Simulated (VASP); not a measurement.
Set up this calculation in VASP 6.6.1, as the native input.

- Task: single point
- Functional: PBE
- Potentials or basis: VASP PAW PBE potentials, release 64 (Cd, S)
- Cutoff: 500 eV
- k mesh: 4 × 4 × 2
- Occupations: gaussian, width 0.2 eV
- Spin: no spin polarisation
- Dipole correction: no
- Further INCAR settings: ALGO = Normal; EDIFF = 1e-06; NBANDS = 30

The structure of CdS5 lies in POSCAR:

```
CdS5
1.0
    6.1774986781      0.0000000000      0.0000000000
   -3.0887493390      5.3498707870      0.0000000000
    0.0000000000      0.0000000000      8.5450972602
Cd S
1 5
Direct
    0.0000000000      0.0000000000      0.0000000000
    0.3049328183      0.0000000000      0.5000000000
    0.0000000000      0.3049328183      0.5000000000
    0.6950671817      0.6950671817      0.5000000000
    0.0000000000      0.0000000000      0.3469681167
    0.0000000000      0.0000000000      0.6530318833
```

The cell was generated, and may not be a known phase.

The input as run:

INCAR

```
SYSTEM = CdS5
ALGO = Normal
EDIFF = 1E-6
ENCUT = 500
GGA = PE
GGA_COMPAT = .FALSE.
ISIF = 2
ISMEAR = 0
LASPH = .TRUE.
LCHARG = .TRUE.
LELF = .TRUE.
LREAL = .FALSE.
LVHAR = .TRUE.
LWAVE = .FALSE.
NBANDS = 30
NELM = 120
PREC = Accurate
SIGMA = 0.2
```

KPOINTS

```
k-points
0
G
  4 4 2
  0 0 0
```

Potentials or basis: VASP PAW PBE potentials, release 64 (Cd, S).

The run is started by

```console
$ cat potpaw_PBE.64/Cd/POTCAR potpaw_PBE.64/S/POTCAR > POTCAR
$ mpirun -np 1 vasp_std > vasp.out
```

Results of the run:

| Property | Result |
| --- | --- |
| Pressure | -0.1 GPa |
| Largest force | 0.125 eV/Å |
| Band gap on the k mesh | zero (bands 21 and 22 overlap by 0.04 eV) |

Caveat: the k points lie up to 0.37 Å⁻¹ apart; semilocal functionals underestimate gaps, and a narrow one can read as zero.

It took 81 s on 1 thread of Intel Xeon 8481C (shared host), peak memory 0.39 GiB.
